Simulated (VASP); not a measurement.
# Ni (Im-3m) in VASP: a series of runs, part 3 of 3

VASP 6.6.1. The steps go on from the part before.

## (5) Relaxation of cell and atoms, LDA

This run uses another cell than the first one, of 10.03 Å³/atom.

Input file INCAR:

```
PREC = Accurate ; ENCUT = 600
EDIFF = 1E-7 ; ISMEAR = 0
SIGMA = 0.1 ; LREAL = F
LASPH = T ; NELM = 120
ALGO = Normal ; ISIF = 3
LWAVE = F ; LCHARG = F
GGA = CA ; IBRION = 2
NSW = 100 ; EDIFFG = -0.002
GGA_COMPAT = F ; NELMIN = 4
```

Input file KPOINTS:

```
Automatic mesh
0
Gamma
  16 16 16
```

Input file POSCAR:

```
Ni
1.0
   -1.3587874124      1.3587874124      1.3587874124
    1.3587874124     -1.3587874124      1.3587874124
    1.3587874124      1.3587874124     -1.3587874124
Ni
1
Direct
    0.0000000000      0.0000000000      0.0000000000
```

Potentials or basis: VASP PAW LDA potentials, release 64 (Ni).

Command:

```bash
> cat potpaw_LDA.64/Ni/POTCAR > POTCAR
> mpirun -np 1 vasp_std > vasp.out
```

OUTCAR:

```text
PREC = Accurate
   ENCUT = 600
   EDIFF = 1E-7
   ISMEAR = 0
   LREAL = F
   LASPH = T
   NELM = 120
   ISIF = 3
   GGA = CA
   IBRION = 2
   NSW = 100
   EDIFFG = -0.002
   NELMIN = 4

 ion  position               nearest neighbor table
   1  0.000  0.000  0.000-

  LATTYP: Found a body centered cubic cell.
 ALAT       =     2.7175748248

  Lattice vectors:

 A1 = (  -1.3587874124,   1.3587874124,   1.3587874124)
 A2 = (   1.3587874124,  -1.3587874124,   1.3587874124)
 A3 = (   1.3587874124,   1.3587874124,  -1.3587874124)

Analysis of symmetry for initial positions (statically):
=====================================================================
 Subroutine PRICEL returns:
 Original cell was already a primitive cell.

 Routine SETGRP: Setting up the symmetry group for a
 body centered cubic supercell.

 Subroutine GETGRP returns: Found 48 space group operations
 (whereof 48 operations were pure point group operations)
 out of a pool of 48 trial point group operations.

The static configuration has the point symmetry O_h .

Analysis of symmetry for dynamics (positions and initial velocities):
=====================================================================
 Subroutine PRICEL returns:
 Original cell was already a primitive cell.

 Routine SETGRP: Setting up the symmetry group for a
 body centered cubic supercell.

 Subroutine GETGRP returns: Found 48 space group operations
 (whereof 48 operations were pure point group operations)
 out of a pool of 48 trial point group operations.

The dynamic configuration has the point symmetry O_h .

 Subroutine INISYM returns: Found 48 space group operations
 (whereof 48 operations are pure point group operations),
 and found     1 'primitive' translations

[... 113 lines left out ...]
  volume/ion in A,a.u.               =      10.03        67.72
  Fermi-wavevector in a.u.,A,eV,Ry     =   1.635197  3.090074 36.380183  2.673868
  Thomas-Fermi vector in A             =   2.726710
   LORBIT       =      0    0 simple, 1 ext, 2 COOP (PROOUT), +10 PAW based schemes
   GGA     = CA    functional components
   LHFCALC =     F    Hartree Fock is set to
   AEXX    =    0.0000 exact exchange contribution
   IVDW    =     0    specifies the selected vdW correction
   LEPSILON=     F    determine dielectric tensor
   LRPA    =     F    only Hartree local field effects (RPA)
 conjugate gradient relaxation of ions
 non-spin polarized calculation
 Gauss-broadening in eV      SIGMA  =   0.10
  energy-cutoff  :      600.00
  volume of cell :       10.03
 maximum number of plane-waves:       370
   NGX =  9   NGY =  9   NGZ =  9

 number of electron      10.0000006 magnetization

 Free energy of the ion-electron system (eV)
  ---------------------------------------------------
  ext. energy  EPLUGINS =         0.00000000
  ---------------------------------------------------
  free energy    TOTEN  =        -6.48218037 eV

  energy without entropy =       -6.47087276  energy(sigma->0) =       -6.47652657

 E-fermi :  10.0650     XC(G=0): -14.0957

 val. band max:       10.0611235111   @ k =  -0.3750   0.5000   0.1875
 cond. band min:      10.0666398428   @ k =   0.5000   0.5000   0.4375
 fundamental gap:      0.0055163317
 Fermi energy:        10.0649659097

 k-point     1 :       0.0000    0.0000    0.0000
  band No.  band energies     occupation
      1       0.6973      2.00000
      2       7.9125      2.00000
      3       7.9125      2.00000
      4       7.9125      2.00000
      5       9.4551      2.00000
      6       9.4551      2.00000
      7      37.4505      0.00000
      8      37.4505      0.00000
      9      37.4505      0.00000
[... 265 lines left out ...]
 k-point    24 :       0.2500    0.1875    0.0000
  band No.  band energies     occupation
      1       5.3902      2.00000
      2       7.0555      2.00000
      3       7.4242      2.00000
      4       9.1963      2.00000
      5       9.6973      2.00000
      6      11.0866      0.00000
      7      22.7866      0.00000
      8      25.0471      0.00000
      9      31.6053      0.00000

 [... further k-points ...]

------------------------ aborting loop because EDIFF is reached ----------------------------------------

  FORCE on cell =-STRESS in cart. coord.  units (eV):
  Direction    XX          YY          ZZ          XY          YZ          ZX
  --------------------------------------------------------------------------------------
  -------------------------------------------------------------------------------------
  Total        0.0001776      0.0001776      0.0001776      0.0000000     -0.0000000      0.0000000
  in kB        0.0283500      0.0283500      0.0283500      0.0000000     -0.0000000      0.0000000
  external PRESSURE =       0.0283500 kB  Pullay stress =       0.0000000 kB

 VOLUME and BASIS-vectors are now :
 -----------------------------------------------------------------------------
  energy-cutoff  :      600.00
  volume of cell :       10.03
      direct lattice vectors                 reciprocal lattice vectors
    -1.358787412  1.358787412  1.358787412     0.000000000  0.367975149  0.367975149
     1.358787412 -1.358787412  1.358787412     0.367975149  0.000000000  0.367975149
     1.358787412  1.358787412 -1.358787412     0.367975149  0.367975149  0.000000000

 POSITION                                       TOTAL-FORCE (eV/Angst)
 -----------------------------------------------------------------------------------
      0.00000      0.00000      0.00000        -0.000000      0.000000      0.000000
 -----------------------------------------------------------------------------------
    total drift:                                0.000000     -0.000000      0.000000

  FREE ENERGIE OF THE ION-ELECTRON SYSTEM (eV)
  ---------------------------------------------------
  free  energy   TOTEN  =        -6.4821803680 eV

  energy  without entropy=       -6.4708727625  energy(sigma->0) =       -6.47652657

 reached required accuracy - stopping structural energy minimisation
```

OSZICAR:

```text
N       E                     dE             d eps       ncg     rms          rms(c)
DAV:   1     0.245351114848E+02    0.24535E+02   -0.56381E+03  2666   0.175E+03
DAV:   2    -0.707212374614E+01   -0.31607E+02   -0.30731E+02  2642   0.179E+02
DAV:   3    -0.755346683170E+01   -0.48134E+00   -0.47983E+00  2903   0.288E+01
DAV:   4    -0.755843504502E+01   -0.49682E-02   -0.49674E-02  2896   0.268E+00
DAV:   5    -0.755856885463E+01   -0.13381E-03   -0.13381E-03  2879   0.394E-01    0.106E+01
DAV:   6    -0.676913925540E+01    0.78943E+00   -0.14708E+01  2740   0.651E+01    0.521E+00
DAV:   7    -0.650743433555E+01    0.26170E+00   -0.22899E+00  2745   0.243E+01    0.205E+00
DAV:   8    -0.648409456958E+01    0.23340E-01   -0.39747E-02  3731   0.236E+00    0.499E-01
DAV:   9    -0.648218242409E+01    0.19121E-02   -0.93078E-04  3375   0.364E-01    0.439E-02
DAV:  10    -0.648217691418E+01    0.55099E-05   -0.41724E-05  3825   0.513E-02    0.305E-02
DAV:  11    -0.648218036774E+01   -0.34536E-05   -0.18523E-06  3224   0.177E-02    0.276E-03
DAV:  12    -0.648218036801E+01   -0.27239E-09   -0.34286E-08  1449   0.214E-03
   1 F= -.64821804E+01 E0= -.64765266E+01  d E =-.648218E+01
```

CONTCAR:

```text
Ni
   1.00000000000000
    -1.3587874123999999    1.3587874123999999    1.3587874123999999
     1.3587874123999999   -1.3587874123999999    1.3587874123999999
     1.3587874123999999    1.3587874123999999   -1.3587874123999999
  Ni
     1
Direct
     0.0000000000000000    0.0000000000000000    0.0000000000000000

  0.00000000E+00  0.00000000E+00  0.00000000E+00
```

Run time: 10 s. Hardware: 1 thread of Intel Xeon 8481C, shared host; peak memory 0.13 GiB.

Results:

```
Free energy             : -6.4822 eV
Pressure after relaxing : 0.0 GPa
Band gap on the k mesh  : zero (bands 5 and 6 overlap by 1.12 eV)
```

Final structure:
```
CELL_PARAMETERS angstrom
-1.35879 1.35879 1.35879
1.35879 -1.35879 1.35879
1.35879 1.35879 -1.35879
ATOMIC_POSITIONS crystal
Ni 0.00000 0.00000 0.00000
```

Caveat: the run has no spin polarisation.

## (6) Overview

```csv
task,spin,cell,k mesh,smearing,gap on the mesh (eV),pressure (GPa)
single point,"collinear, ferromagnetic start","a = 2.419 Å, angles 109.5°, 1 atom",8 × 8 × 8,gaussian 0.1 eV,none,-15.3
single point,off,"a = 2.354 Å, angles 109.5°, 1 atom",16 × 16 × 16,gaussian 0.1 eV,none,-0.2
single point,off,"a = 2.359 Å, angles 109.5°, 1 atom",16 × 16 × 16,fermi-dirac 0.15 eV,none,-0.2
relaxation of cell and atoms,off,"relaxed from a = 2.353 Å, angles 109.5°, 1 atom",16 × 16 × 16,gaussian 0.1 eV,none,0.0
```

Alike in all rows: level LDA; potentials or basis VASP PAW LDA potentials, release 64 (Ni); cutoff (eV) 600.

Caveats: some runs use coarse meshes.

Total energies depend on the potentials used, so only differences within one code and one set of settings carry meaning.
